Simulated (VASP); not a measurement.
Runs of VASP 6.6.1 on BaF2. The structure is that of space group Fm-3m (No. 225), or close to it. The cells are those of the table. 

```tsv
cell	k mesh	smearing	gap on the mesh (eV)	pressure (GPa)
a = 4.424, b = 4.424, c = 4.380 Å, angles 60.3, 60.3, 59.3°, 3 atoms	4 × 4 × 4	gaussian 0.01 eV	6.68	(a)
a = 4.402, b = 4.402, c = 4.380 Å, angles 60.2, 60.2, 59.7°, 3 atoms	4 × 4 × 4	gaussian 0.01 eV	6.73	1.8
a = 4.446, b = 4.446, c = 4.380 Å, angles 60.5, 60.5, 59.0°, 3 atoms	4 × 4 × 4	gaussian 0.01 eV	(c)	0.6
a = 4.358, b = 4.358, c = 4.380 Å, angles 59.8, 59.8, 60.3°, 3 atoms	8 × 8 × 8	fermi-dirac 0.02 eV	6.81	3.1
a = 4.469, b = 4.469, c = 4.380 Å, angles 60.7, 60.7, 58.7°, 3 atoms	4 × 4 × 4	gaussian 0.01 eV	(b)	0.1
a = 4.336, b = 4.336, c = 4.380 Å, angles 59.7, 59.7, 60.7°, 3 atoms	4 × 4 × 4	gaussian 0.01 eV	6.84	3.8
a = 4.358, b = 4.358, c = 4.380 Å, angles 59.8, 59.8, 60.3°, 3 atoms	4 × 4 × 4	gaussian 0.01 eV	6.81	3.1
a = 4.336, b = 4.336, c = 4.380 Å, angles 59.7, 59.7, 60.7°, 3 atoms	8 × 8 × 8	fermi-dirac 0.02 eV	6.84	3.8
```

Alike in all rows: task single point; level PBE; potentials or basis VASP PAW PBE potentials, release 64 (Ba_sv, F); no spin polarisation; cutoff (eV) 600.

Problem. Estimate the missing entries.

Solution. (a) 1.2; (b) 6.57; (c) 6.62.

Caveats: some runs use coarse meshes; spin-orbit coupling is left out, which moves the levels of the heavy elements; the cell stands under pressure (at least some runs).

A k mesh can miss the band edges, and the runs leave out spin-orbit coupling on Ba.

Time and hardware: 8 timed runs behind this (PBE single point; inputs of 3 atoms) took 18 to 79 s of wall time each (median 22 s), on one MPI rank of Intel Xeon Platinum 8375C (Ice Lake). Launch command: `mpirun -np 1 vasp_std > vasp.out`. The hosts were shared with other jobs.
